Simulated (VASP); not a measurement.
# SiB6 (R-3) in VASP: single point with PBE

Aim: the single point of SiB6 with PBE.

All numbers are computed with VASP 6.6.1; they aren't measurements. Logs are shortened: lines on timing, memory, paths and dates and some standing lists are left out, and cuts for length are marked.

## 1. The cell of the first run

The typed cell holds 7 atoms: a = 4.714 Å, b = 4.714 Å, c = 4.714 Å, α = 59.32°, β = 59.32°, γ = 59.32°.

The cell was generated, and may not be a known phase.

## 2. Single point, PBE

The input, INCAR:

```
SYSTEM = SiB6
PREC     = Accurate       ! precision mode
ENCUT    = 500            ! plane-wave cutoff, eV
EDIFF    = 1E-6           ! SCF threshold, eV
ISMEAR   = 0              ! smearing method
SIGMA    = 0.2            ! smearing width, eV
LREAL    = .FALSE.        ! projectors in reciprocal space
LASPH    = .TRUE.         ! aspherical terms in the spheres
NELM     = 120            ! most SCF steps
ALGO     = Normal         ! electronic algorithm
ISIF     = 2              ! what is computed and relaxed
LWAVE    = .FALSE.        ! write WAVECAR
LCHARG   = .FALSE.        ! write CHGCAR
GGA      = PE             ! functional
NBANDS   = 20             ! bands
GGA_COMPAT= .FALSE.
```

The input, KPOINTS:

```
Automatic mesh
0
G
  5 5 5
  0 0 0
```

The input, POSCAR:

```
SiB6
1.0
    2.3329923369      1.3469537537      3.8686490035
   -2.3329923369      1.3469537537      3.8686490035
    0.0000000000     -2.6939075074      3.8686490035
Si B
1 6
Direct
    0.0000000000      0.0000000000      0.0000000000
    0.6821994753      0.3160559398      0.6815147371
    0.3160559398      0.6815147371      0.6821994753
    0.6815147371      0.6821994753      0.3160559398
    0.3178005247      0.6839440602      0.3184852629
    0.6839440602      0.3184852629      0.3178005247
    0.3184852629      0.3178005247      0.6839440602
```

Potentials or basis: VASP PAW PBE potentials, release 64 (Si, B).

On the command line:

```sh
$ cat potpaw_PBE.64/Si/POTCAR potpaw_PBE.64/B/POTCAR > POTCAR
$ mpirun -np 1 vasp_std > vasp.out
```

OUTCAR:

```text
SYSTEM = SiB6
   PREC = Accurate
   ENCUT = 500
   EDIFF = 1E-6
   ISMEAR = 0
   LREAL = .FALSE.
   LASPH = .TRUE.
   NELM = 120
   ISIF = 2
   GGA = PE

 ion  position               nearest neighbor table
   1  0.000  0.000  0.000-   4 2.11   7 2.11   5 2.11   2 2.11   6 2.11   3 2.11
   2  0.682  0.316  0.682-   6 1.70   7 1.70   4 1.71   3 1.71   1 2.11
   3  0.316  0.682  0.682-   5 1.70   7 1.70   4 1.71   2 1.71   1 2.11
   4  0.682  0.682  0.316-   5 1.70   6 1.70   3 1.71   2 1.71   1 2.11
   5  0.318  0.684  0.318-   3 1.70   4 1.70   7 1.71   6 1.71   1 2.11
   6  0.684  0.318  0.318-   2 1.70   4 1.70   7 1.71   5 1.71   1 2.11
   7  0.318  0.318  0.684-   2 1.70   3 1.70   6 1.71   5 1.71   1 2.11

  LATTYP: Found a trigonal (rhomboedric) cell.
 ALAT       =     4.7141895137
 COS(alpha) =     0.5101731975

  Lattice vectors:

 A1 = (   2.3329923369,   1.3469537537,   3.8686490035)
 A2 = (  -2.3329923369,   1.3469537537,   3.8686490035)
 A3 = (   0.0000000000,  -2.6939075074,   3.8686490035)

Analysis of symmetry for initial positions (statically):
=====================================================================
 Subroutine PRICEL returns:
 Original cell was already a primitive cell.

 Routine SETGRP: Setting up the symmetry group for a
 trigonal (rhombohedral) supercell.

 Subroutine GETGRP returns: Found  6 space group operations
 (whereof  6 operations were pure point group operations)
 out of a pool of 12 trial point group operations.

The static configuration has the point symmetry S_6 .

Analysis of symmetry for dynamics (positions and initial velocities):
=====================================================================
 Subroutine PRICEL returns:
 Original cell was already a primitive cell.

 Routine SETGRP: Setting up the symmetry group for a
 trigonal (rhombohedral) supercell.

 Subroutine GETGRP returns: Found  6 space group operations
 (whereof  6 operations were pure point group operations)
 out of a pool of 12 trial point group operations.

The dynamic configuration has the point symmetry S_6 .

 Subroutine INISYM returns: Found  6 space group operations
 (whereof  6 operations are pure point group operations),
 and found     1 'primitive' translations

----------------------------------------------------------------------------------------

                                     Primitive cell

  volume of cell :      72.9418

  direct lattice vectors                    reciprocal lattice vectors
     2.332992337  1.346953754  3.868649003     0.214317035  0.123735998  0.086162723
    -2.332992337  1.346953754  3.868649003    -0.214317035  0.123735998  0.086162723
     0.000000000 -2.693907507  3.868649003     0.000000000 -0.247471996  0.086162723

  length of vectors
     4.714189514  4.714189514  4.714189514     0.262042751  0.262042751  0.262042751

  position of ions in fractional coordinates (direct lattice)
     0.000000000  0.000000000  0.000000000
     0.682199475  0.316055940  0.681514737
     0.316055940  0.681514737  0.682199475
     0.681514737  0.682199475  0.316055940
     0.317800525  0.683944060  0.318485263
     0.683944060  0.318485263  0.317800525
     0.318485263  0.317800525  0.683944060

  ion indices of the primitive-cell ions
   primitive index   ion index
                 1           1
                 2           2
                 3           3
                 4           4
                 5           5
                 6           6
                 7           7

----------------------------------------------------------------------------------------

 KPOINTS: Automatic mesh

Automatic generation of k-mesh.
 Grid dimensions read from file:
 generate k-points for:    5    5    5

 Generating k-lattice:

  Cartesian coordinates                     Fractional coordinates (reciprocal lattice)
     0.042863407  0.024747200  0.017232545     0.200000000  0.000000000  0.000000000
    -0.042863407  0.024747200  0.017232545     0.000000000  0.200000000  0.000000000
     0.000000000 -0.049494399  0.017232545     0.000000000  0.000000000  0.200000000

  Length of vectors
     0.052408550  0.052408550  0.052408550

  Shift w.r.t. Gamma in fractional coordinates (k-lattice)
     0.000000000  0.000000000  0.000000000

 Subroutine IBZKPT returns following result:
 ===========================================

 Found     23 irreducible k-points:

 Following reciprocal coordinates:
            Coordinates               Weight
  0.000000  0.000000  0.000000      1.000000
  0.200000  0.000000  0.000000      6.000000
  0.400000  0.000000 -0.000000      6.000000
  0.200000  0.200000  0.000000      6.000000
  0.400000  0.200000 -0.000000      6.000000
 -0.400000  0.000000 -0.200000      6.000000
[... 15 lines left out ...]
  0.400000  0.400000  0.400000      2.000000
 -0.400000  0.400000  0.400000      6.000000
   k-points           NKPTS =     23   k-points in BZ     NKDIM =     23   number of bands    NBANDS=     20
   number of dos      NEDOS =    301   number of ions     NIONS =      7
   total plane-waves  NPLWV =  46656
   dimension x,y,z NGX =    36 NGY =   36 NGZ =   36
   dimension x,y,z NGXF=    72 NGYF=   72 NGZF=   72
   ions per type =               1   6
   NGX,Y,Z   is equivalent  to a cutoff of  12.70, 12.70, 12.70 a.u.
   NGXF,Y,Z  is equivalent  to a cutoff of  25.39, 25.39, 25.39 a.u.
 SYSTEM =  SiB6
   PREC   = accura    normal or accurate (medium, high low for compatibility)
   ISTART =      0    job   : 0-new  1-cont  2-samecut
   ICHARG =      2    charge: 1-file 2-atom 10-const
   ISPIN  =      1    spin polarized calculation?
   LNONCOLLINEAR =      F non collinear calculations
   LSORBIT =      F    spin-orbit coupling
   LASPH  =      T    aspherical Exc in radial PAW
   ENCUT  =  500.0 eV  36.75 Ry    6.06 a.u.   8.60  8.60  8.60*2*pi/ulx,y,z
   NELM   =    120;   NELMIN=  2; NELMDL= -5     # of ELM steps
   EDIFF  = 0.1E-05   stopping-criterion for ELM
   LREAL  =      F    real-space projection
   EDIFFG = 0.1E-04   stopping-criterion for IOM
   NSW    =      0    number of steps for IOM
   IBRION =     -1    ionic relax: 0-MD 1-quasi-New 2-CG
   NFREE  =      0    steps in history (QN), initial steepest desc. (CG)
   ISIF   =      2    stress and relaxation
   ISYM   =      2    0-nonsym 1-usesym 2-fastsym
   POTIM  = 0.5000    time-step for ionic-motion
   TEBEG  =    0.0;   TEEND  =   0.0 temperature during run
   PSTRESS=    0.0 pullay stress
   NELECT =      22.0000    total number of electrons
   NUPDOWN=      -1.0000    fix difference up-down
   EMIN   =  10.00;   EMAX   =-10.00  energy-range for DOS
   EFERMI =   0.00;   METHOD = LEGACY
   ISMEAR =     0;   SIGMA  =   0.20  broadening in eV -4-tet -1-fermi 0-gaus
   EFERMI_NEDOS =   21; number of points for ismear=-14 and -15
   IALGO  =     38    algorithm
   IMIX   =      4    mixing-type and parameters
     AMIX     =   0.40;   BMIX     =  1.00
     AMIX_MAG =   1.60;   BMIX_MAG =  1.00
  volume/ion in A,a.u.               =      10.42        70.32
  Fermi-wavevector in a.u.,A,eV,Ry     =   1.097885  2.074702 16.399803  1.205352
  Thomas-Fermi vector in A             =   2.234253
   LORBIT       =      0    0 simple, 1 ext, 2 COOP (PROOUT), +10 PAW based schemes
   GGA     = PE    functional components
   LHFCALC =     F    Hartree Fock is set to
   AEXX    =    0.0000 exact exchange contribution
   IVDW    =     0    specifies the selected vdW correction
   LEPSILON=     F    determine dielectric tensor
   LRPA    =     F    only Hartree local field effects (RPA)
 non-spin polarized calculation
 Gauss-broadening in eV      SIGMA  =   0.20
  energy-cutoff  :      500.00
  volume of cell :       72.94
 maximum number of plane-waves:      1877
 NGX is ok and might be reduce to    36

 number of electron      22.0000000 magnetization

 Free energy of the ion-electron system (eV)
  ---------------------------------------------------
  ext. energy  EPLUGINS =         0.00000000
  ---------------------------------------------------
  free energy    TOTEN  =       -40.53092288 eV

  energy without entropy =      -40.49307956  energy(sigma->0) =      -40.51200122

 E-fermi :   3.5497     XC(G=0): -10.2399

 val. band max:        3.5465680871   @ k =  -0.4000  -0.4000   0.2000
 cond. band min:       3.5746783565   @ k =  -0.4000   0.4000   0.0000
 fundamental gap:      0.0281102693
 Fermi energy:         3.5496754492

 k-point     1 :       0.0000    0.0000    0.0000
  band No.  band energies     occupation
      1     -10.8493      2.00000
      2      -5.6448      2.00000
      3      -2.3619      2.00000
      4      -2.2859      2.00000
      5      -2.2859      2.00000
      6       0.9095      2.00000
[... 12 lines left out ...]
     19      14.8047      0.00000
     20      14.8432      0.00000

 k-point     2 :       0.2000    0.0000    0.0000
  band No.  band energies     occupation
      1     -10.7308      2.00000
      2      -5.8981      2.00000
      3      -2.4533      2.00000
      4      -2.4046      2.00000
      5      -2.3123      2.00000
      6      -0.0360      2.00000
[... 12 lines left out ...]
     19      12.7152      0.00000
     20      14.1815      0.00000

 k-point     3 :       0.4000    0.0000   -0.0000
  band No.  band energies     occupation
      1     -10.5133      2.00000
      2      -6.3401      2.00000
      3      -2.5728      2.00000
      4      -2.5519      2.00000
      5      -2.0689      2.00000
      6      -1.1659      2.00000
[... 12 lines left out ...]
     19      13.4061      0.00000
     20      13.4829      0.00000

 k-point     4 :       0.2000    0.2000    0.0000
  band No.  band energies     occupation
      1     -10.6968      2.00000
      2      -5.8599      2.00000
      3      -2.8212      2.00000
      4      -2.7545      2.00000
      5      -2.1689      2.00000
      6      -0.1831      2.00000
[... 406 lines left out ...]
 k-point    22 :       0.4000    0.4000    0.4000
  band No.  band energies     occupation
      1     -10.5284      2.00000
      2      -6.3530      2.00000
      3      -2.5103      2.00000
      4      -2.5103      2.00000
      5      -2.1265      2.00000
      6      -1.1471      2.00000
[... 12 lines left out ...]
     19      13.3047      0.00000
     20      13.3047      0.00000

 k-point    23 :      -0.4000    0.4000    0.4000
  band No.  band energies     occupation
      1     -10.4497      2.00000
      2      -6.2021      2.00000
      3      -3.6894      2.00000
      4      -2.7940      2.00000
      5      -2.2354      2.00000
      6      -0.9081      2.00000
[... 12 lines left out ...]
     19      12.9525      0.00000
     20      13.3616      0.00000

------------------------ aborting loop because EDIFF is reached ----------------------------------------

  FORCE on cell =-STRESS in cart. coord.  units (eV):
  Direction    XX          YY          ZZ          XY          YZ          ZX
  --------------------------------------------------------------------------------------
  -------------------------------------------------------------------------------------
  Total        0.3191236      0.3191236      0.1561410      0.0000000      0.0000000      0.0000000
  in kB        7.0095958      7.0095958      3.4296594      0.0000002      0.0000000      0.0000000
  external PRESSURE =       5.8162837 kB  Pullay stress =       0.0000000 kB

 VOLUME and BASIS-vectors are now :
 -----------------------------------------------------------------------------
  energy-cutoff  :      500.00
  volume of cell :       72.94
      direct lattice vectors                 reciprocal lattice vectors
     2.332992337  1.346953754  3.868649003     0.214317035  0.123735998  0.086162723
    -2.332992337  1.346953754  3.868649003    -0.214317035  0.123735998  0.086162723
     0.000000000 -2.693907507  3.868649003     0.000000000 -0.247471996  0.086162723

 POSITION                                       TOTAL-FORCE (eV/Angst)
 -----------------------------------------------------------------------------------
      0.00000      0.00000      0.00000         0.000000     -0.000000     -0.000000
      0.85421     -0.49133      6.49844         0.035004     -0.027435      0.056500
     -0.85261     -0.49410      6.49844        -0.041262     -0.016597      0.056500
     -0.00160      0.98543      6.49844         0.006257      0.044032      0.056500
     -0.85421      0.49133      5.10751        -0.035004      0.027435     -0.056500
      0.85261      0.49410      5.10751         0.041262      0.016597     -0.056500
      0.00160     -0.98543      5.10751        -0.006257     -0.044032     -0.056500
 -----------------------------------------------------------------------------------
    total drift:                               -0.000000      0.000000     -0.000000

  FREE ENERGIE OF THE ION-ELECTRON SYSTEM (eV)
  ---------------------------------------------------
  free  energy   TOTEN  =       -40.5309228809 eV

  energy  without entropy=      -40.4930795610  energy(sigma->0) =      -40.51200122
```

It took 59 s on 1 thread of Intel Xeon (Emerald Rapids), shared host; peak memory 0.2 GiB.

What came out:

- Free energy: -40.5309 eV
- Pressure: 0.6 GPa
- Largest force: 0.072 eV/Å
- Band gap on the k mesh: 0.04 eV

Forces on the atoms (eV/Å):
```
Si   0.000  0.000  0.000
B    0.035 -0.027  0.057
B   -0.041 -0.017  0.057
B    0.006  0.044  0.057
B   -0.035  0.027 -0.057
B    0.041  0.017 -0.057
B   -0.006 -0.044 -0.057
```

Stress tensor (GPa, compression positive):
```
0.70 0.00 0.00
0.00 0.70 0.00
0.00 0.00 0.34
```

Caveat: the smearing spreads over this small gap. A k mesh can miss the band edges.
